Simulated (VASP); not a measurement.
Write the native input for VASP 6.6.1 that does the following.

* Task: single point
* Functional: r2SCAN
* Potentials or basis: VASP PAW PBE potentials, release 64 (Ru_pv, As, F)
* Cutoff: 520 eV
* k mesh: 6 × 6 × 6
* Occupations: fermi-dirac, width 0.0628 eV
* Spin: no spin polarisation
* Dipole correction: no
* Further INCAR settings: ALGO = Normal; EDIFF = 1e-06; NBANDS = 64

AsRuF:

```
CELL_PARAMETERS angstrom
5.33900 0.00000 0.00000
0.00000 5.33900 0.00000
0.00000 0.00000 5.33900
ATOMIC_POSITIONS crystal
Ru 0.00010 0.00010 0.00010
Ru 0.49990 0.99990 0.50010
Ru 0.50010 0.49990 0.99990
Ru 0.99990 0.50010 0.49990
As 0.62080 0.62080 0.62080
As 0.87920 0.37920 0.12080
As 0.12080 0.87920 0.37920
As 0.37920 0.12080 0.87920
F 0.37890 0.37890 0.37890
F 0.12110 0.62110 0.87890
F 0.87890 0.12110 0.62110
F 0.62110 0.87890 0.12110
```

The input as run:

POSCAR

```
AsRuF
1.0
    5.3389990000      0.0000000000      0.0000000000
    0.0000000000      5.3389990000      0.0000000000
    0.0000000000      0.0000000000      5.3389990000
Ru As F
4 4 4
Direct
    0.0001000000      0.0001000000      0.0001000000
    0.4999000000      0.9999000000      0.5001000000
    0.5001000000      0.4999000000      0.9999000000
    0.9999000000      0.5001000000      0.4999000000
    0.6208000000      0.6208000000      0.6208000000
    0.8792000000      0.3792000000      0.1208000000
    0.1208000000      0.8792000000      0.3792000000
    0.3792000000      0.1208000000      0.8792000000
    0.3789000000      0.3789000000      0.3789000000
    0.1211000000      0.6211000000      0.8789000000
    0.8789000000      0.1211000000      0.6211000000
    0.6211000000      0.8789000000      0.1211000000
```

INCAR.step1

```
SYSTEM = AsRuF
PREC     = Accurate       ! precision mode
ENCUT    = 520            ! plane-wave cutoff, eV
ISMEAR   = -1             ! smearing method
SIGMA    = 0.0628         ! smearing width, eV
LREAL    = .FALSE.        ! projectors in reciprocal space
LASPH    = .TRUE.         ! aspherical terms in the spheres
NELM     = 80             ! most SCF steps
NBANDS   = 64             ! bands
GGA      = PE             ! functional
ALGO     = Normal         ! electronic algorithm
EDIFF    = 1E-4           ! SCF threshold, eV
LWAVE    = .TRUE.         ! write WAVECAR
LCHARG   = .FALSE.        ! write CHGCAR
```

INCAR.step2

```
SYSTEM = AsRuF
PREC     = Accurate       ! precision mode
ENCUT    = 520            ! plane-wave cutoff, eV
EDIFF    = 1E-6           ! SCF threshold, eV
ISMEAR   = -1             ! smearing method
SIGMA    = 0.0628         ! smearing width, eV
LREAL    = .FALSE.        ! projectors in reciprocal space
LASPH    = .TRUE.         ! aspherical terms in the spheres
NELM     = 80             ! most SCF steps
ALGO     = Normal         ! electronic algorithm
ISIF     = 2              ! what is computed and relaxed
LWAVE    = .FALSE.        ! write WAVECAR
LCHARG   = .FALSE.        ! write CHGCAR
METAGGA  = R2SCAN         ! meta-GGA
LMIXTAU  = .TRUE.       
NBANDS   = 64             ! bands
ISTART   = 1
```

KPOINTS

```
Automatic mesh
0
G
  6 6 6
  0 0 0
```

Potentials or basis: VASP PAW PBE potentials, release 64 (Ru_pv, As, F).

The run is started by

```sh
$ cat potpaw_PBE.64/Ru_pv/POTCAR potpaw_PBE.64/As/POTCAR potpaw_PBE.64/F/POTCAR > POTCAR
$ cp INCAR.step1 INCAR
$ mpirun -np 1 vasp_std > vasp.out
$ cp INCAR.step2 INCAR
$ mpirun -np 1 vasp_std > vasp.out
```

It gave:

The pressure is 31.0 GPa, the largest force is 0.916 eV/Å and the band gap on the k mesh is 1.65 eV (least direct gap 1.78 eV).

Caveat: the cell stands under pressure; the PAW data sets were made with another functional, which shifts forces and pressure a little.

Run time: 16 min on 1 thread of Intel Xeon 8481C, with other jobs on the host, peak memory 0.37 GiB.
